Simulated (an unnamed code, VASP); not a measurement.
## One calculation of CdS, two programs

File INCAR:

```
PREC     = Accurate       # precision mode
ENCUT    = 500            # plane-wave cutoff, eV
EDIFF    = 1E-6           # SCF threshold, eV
ISMEAR   = 0              # smearing method
SIGMA    = 0.02           # smearing width, eV
LREAL    = False          # projectors in reciprocal space
LASPH    = True           # aspherical terms in the spheres
NELM     = 120            # most SCF steps
ALGO     = Normal         # electronic algorithm
ISIF     = 2              # what is computed and relaxed
LWAVE    = False          # write WAVECAR
LCHARG   = False          # write CHGCAR
GGA      = CA             # functional
NBANDS   = 16             # bands
GGA_COMPAT= False
```

The input KPOINTS:

```
regular mesh
0
Gamma
  8 8 8
```

POSCAR

```
CdS
1.0
    0.0000000000      2.8782481691      2.8782481691
    2.8782481691      0.0000000000      2.8782481691
    2.8782481691      2.8782481691      0.0000000000
Cd S
1 1
Direct
    0.0000000000      0.0000000000      0.0000000000
    0.2500000000      0.2500000000      0.2500000000
```

Input for the unnamed code:

```yaml
crystal:
  lattice:
    - [0.0, 2.8782481691, 2.8782481691]
    - [2.8782481691, 0.0, 2.8782481691]
    - [2.8782481691, 2.8782481691, 0.0]
  atoms:
    - { symbol: Cd, position: [0.0, 0.0, 0.0] }
    - { symbol: S, position: [0.25, 0.25, 0.25] }
basis:
  ecutwfc: 420
kpoints:
  mp_grid: { grid: [8, 8, 8] }
  band_path:
    path:
      - [[0.0, 0.0, 0.0], [-0.5, -0.5, 0.0], [-0.375, -0.375, 0.25]]
      - [[-0.375, 0.0, 0.375], [0.0, 0.0, 0.0], [0.0, 0.0, 0.5], [-0.5, -0.25, 0.25], [-0.5, -0.5, 0.0]]
    npoints: 10
hamiltonian:
  xc: lda
  pseudopotentials: { kind: paw, paw: { folder: soft_1 } }
scf:
  occupations: { method: gaussian, width: 0.02 }
  n_extra_bands: 7
output:
  forces: true
  stress: true
  eigenvalues: true
```

Alike in both runs: task single point; functional LDA; k mesh 8 × 8 × 8; occupations gaussian, width 0.02 eV; no spin polarisation.

|  | VASP | unnamed code |
| --- | --- | --- |
| version | VASP 6.6.1 | unnamed code |
| potentials or method | VASP PAW LDA potentials, release 64 (Cd, S) | scalar-relativistic, plane waves, PAW |
| plane-wave cutoff (eV) | 500 | 420 |
| valence electrons in the cell | 18 | 26 |

```csv
,VASP,unnamed code,unnamed code less VASP
gap on the k mesh at the Fermi level (eV),0.98,0.95,-0.030
least direct gap on the mesh (eV),0.98,0.95,-0.030
pressure (GPa),0.6,0.0,-0.54
```

The unnamed code warns that its potentials were made for another functional, while VASP's fit it. LDA's correlation is that of Perdew and Zunger in VASP and of Perdew and Wang (1992) in the unnamed code. VASP's potentials hold 18 valence electrons a cell and the unnamed code's 26, so a difference there can come from the potentials and not from the codes.

How long it took:

|  | unnamed code | VASP |
| --- | --- | --- |
| wall time | 1.1 s | not given |
| run on | 4 threads | 1 core |
| processor | Intel Xeon Platinum 8375C (Ice Lake) | Intel Xeon (Emerald Rapids) |
| launch command | `dft run input.yaml --threads 4 --pin off --max-ram 10240MiB --backend cpu --events-out ev --progress --plain --runs-dir out` | `mpirun -np 1 vasp_std > vasp.out` |

Each run was timed once on a host shared with other jobs, which can slow it. A run may also have computed things that aren't shown. The unnamed code was a development build. These times show the scale of the cost.
